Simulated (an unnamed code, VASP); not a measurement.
One calculation of MoS2, two programs

```
S Mo
1.0
     3.20459    0.00000    0.00000
    -1.60229    2.77525    0.00000
     0.00000    0.00000   24.52000
S Mo
2 1
Cartesian
  1.6023 0.9251 7.5584
  1.6023 0.9251 10.6499
  0.0000 1.8502 9.1038
```

Alike in both runs: task single point; functional r2SCAN; dispersion rVV10; k mesh 12 × 12 × 1; occupations gaussian, width 0.04 eV; no spin polarisation.

|  | VASP | unnamed code |
| --- | --- | --- |
| version | VASP 6.6.1 | unnamed code |
| potentials or method | VASP PAW PBE potentials, release 64 (S, Mo_sv), cutoff 440 eV | scalar-relativistic, plane waves, PAW |
| valence electrons in the cell | 26 | 26 |

VASP gave:

- gap on the k mesh at the Fermi level (eV): 1.53
- least direct gap on the mesh (eV): 1.70
- rms of the force components (eV/Å): 0.006

Question: Estimate the unnamed code's values.

Answer: gap on the k mesh at the Fermi level (eV): 1.52; least direct gap on the mesh (eV): 1.69; rms of the force components (eV/Å): 0.006.

VASP's potentials were made for PBE, not for r2SCAN.

Time and hardware:

- unnamed code: 28 s of wall time on 2 threads of an Intel Xeon Platinum 8375C (Ice Lake), started by `dft run input.yaml --threads 2 --pin off --max-ram 5120MiB --backend cpu --events-out ev --progress --plain --runs-dir out`.

Each time is that of a single run on a shared host, so it is rough. A time includes anything else that the run computed. The unnamed code was a development build. These times show the scale of the cost.
